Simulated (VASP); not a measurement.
Here is a VASP 6.6.1 calculation.

Contents of INCAR:

```
SYSTEM = SbAs
ALGO = Normal
DIPOL = 0.5 0.5 0.256
EDIFF = 1E-6
ENCUT = 400
GGA = PE
GGA_COMPAT = .FALSE.
IDIPOL = 3
ISIF = 2
ISMEAR = 0
IVDW = 12
LASPH = .TRUE.
LCHARG = .TRUE.
LDIPOL = .TRUE.
LELF = .TRUE.
LREAL = .FALSE.
LVACPOTAV = .TRUE.
LVHAR = .TRUE.
LWAVE = .FALSE.
NBANDS = 22
NELM = 120
NELMDL = -8
PREC = Accurate
SIGMA = 0.05
```

The input KPOINTS:

```
k-points
0
G
  9 9 1
  0 0 0
```

POSCAR

```
SbAs
1.0
    3.8235738405      0.0000000000      0.0000000000
   -1.9117869203      3.3113120791      0.0000000000
    0.0000000000      0.0000000000     20.5389611575
As Sb
1 1
Direct
    0.3333333333      0.6666666667      0.2930761947
    0.6666666667      0.3333333333      0.2190957939
```

Potentials or basis: VASP PAW PBE potentials, release 64 (As_d, Sb_d_GW).

Launch:

```console
$ cat potpaw_PBE.64/As_d/POTCAR potpaw_PBE.64/Sb_d_GW/POTCAR > POTCAR
$ mpirun -np 1 vasp_std > vasp.out
```

Problem. Estimate the largest force.

Solution. 0.010 eV/Å.

Problem. What does it give for the dispersion energy per atom?

Solution. -0.225 eV.

Forces on the atoms (eV/Å):
```
As   0.000  0.000  0.010
Sb   0.000  0.000 -0.010
```

The PBE+D3(BJ) single point behind this (2 atoms in its input) took 2 min (wall time) on one MPI rank of Intel Xeon Platinum 8488C (Sapphire Rapids). The host was shared, so the time is rough.
